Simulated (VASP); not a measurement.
# ZrO2: single point with PBE

The system is ZrO2.

```
Zr O
1.0
     0.00000    2.54507    2.54507
     2.54507    0.00000    2.54507
     2.54507    2.54507    0.00000
Zr O
1 2
Direct
  0.00000 0.00000 0.00000
  0.75000 0.75000 0.75000
  0.25000 0.25000 0.25000
```

```yaml
Program: VASP 6.6.1
Task: single point
Functional: PBE
Potentials_or_basis: VASP PAW PBE potentials, release 64 (Zr_sv, O)
Cutoff: 600 eV
k_mesh: 6 × 6 × 6
Occupations: gaussian, width 0.01 eV
Spin: no spin polarisation
Dipole_correction: no
Further_INCAR_settings: ALGO = Normal; EDIFF = 1e-06; NBANDS = 19
```

```yaml
Pressure: 3.8 GPa
Band_gap_on_the_k_mesh: 3.35 eV (least direct gap 3.80 eV)
```

Levels at points of the mesh, in eV from the valence-band top:
| k point | band 8 | band 9 | band 10 | band 11 | band 12 | band 13 | band 14 | band 15 | band 16 | band 17 |
| --- | --- | --- | --- | --- | --- | --- | --- | --- | --- | --- |
| (0.00, 0.00, 0.00) | -5.23 | -5.23 | -0.53 | -0.53 | -0.53 | 3.35 | 3.35 | 6.58 | 9.37 | 9.37 |
| (0.50, 0.00, 0.00) | -4.22 | -2.53 | -2.47 | -1.64 | -1.64 | 3.99 | 3.99 | 6.09 | 8.46 | 8.46 |
| (0.50, 0.50, 0.00) | -3.15 | -3.15 | -1.51 | -1.51 | 0.00 | 3.80 | 4.74 | 5.83 | 7.28 | 7.28 |

It took 38 s on 1 thread of AMD EPYC 7R43 64-Core Processor (Zen 3) (shared host), peak memory 0.13 GiB.

Caveat: the cell stands under pressure. A k mesh can miss the band edges.
